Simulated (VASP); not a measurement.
Write the native input for VASP 6.6.1 that does the following.

```
Task                   : single point
Functional             : PBE
Potentials or basis    : VASP PAW PBE potentials, release 64 (Li_sv, H)
Cutoff                 : 750 eV
k mesh                 : 10 × 10 × 10
Occupations            : fermi-dirac, width 0.02 eV
Spin                   : no spin polarisation
Dipole correction      : no
Further INCAR settings : ALGO = Normal; EDIFF = 1e-06; NBANDS = 9
```

The structure of LiH lies in POSCAR:

```
LiH
1.0
   -0.0597893975      2.0029948923      2.0029948923
    2.0029948923     -0.0597893975      2.0029948923
    1.9432054948      1.9432054948      0.0000000000
Li H
1 1
Direct
    0.0000000000      0.0000000000      0.0000000000
    0.5000000000      0.5000000000      0.5000000000
```

This cell differs from its parent crystal: shear xy strain -6.0%.

The input as run:

INCAR

```
SYSTEM = LiH
PREC = Accurate ; ENCUT = 750
EDIFF = 1E-6 ; ISMEAR = -1
SIGMA = 0.02 ; LREAL = .False.
LASPH = .True. ; NELM = 120
ALGO = Normal ; ISIF = 2
LWAVE = .False. ; LCHARG = .False.
GGA = PE ; NBANDS = 9
GGA_COMPAT = .False.
```

KPOINTS

```
regular mesh
0
Gamma
  10 10 10
  0 0 0
```

Potentials or basis: VASP PAW PBE potentials, release 64 (Li_sv, H).

The run is started by

```console
$ cat potpaw_PBE.64/Li_sv/POTCAR potpaw_PBE.64/H/POTCAR > POTCAR
$ mpirun -np 1 vasp_std > vasp.out
```

Results of the run:

```
Pressure               : -0.1 GPa
Band gap on the k mesh : 2.95 eV (least direct gap 2.97 eV)
```

Caveat: the cell differs from its parent crystal (shear xy strain -6.0%).

Wall time 48 s on 1 thread of Intel Xeon 8259CL, on a shared host, peak memory 0.17 GiB.
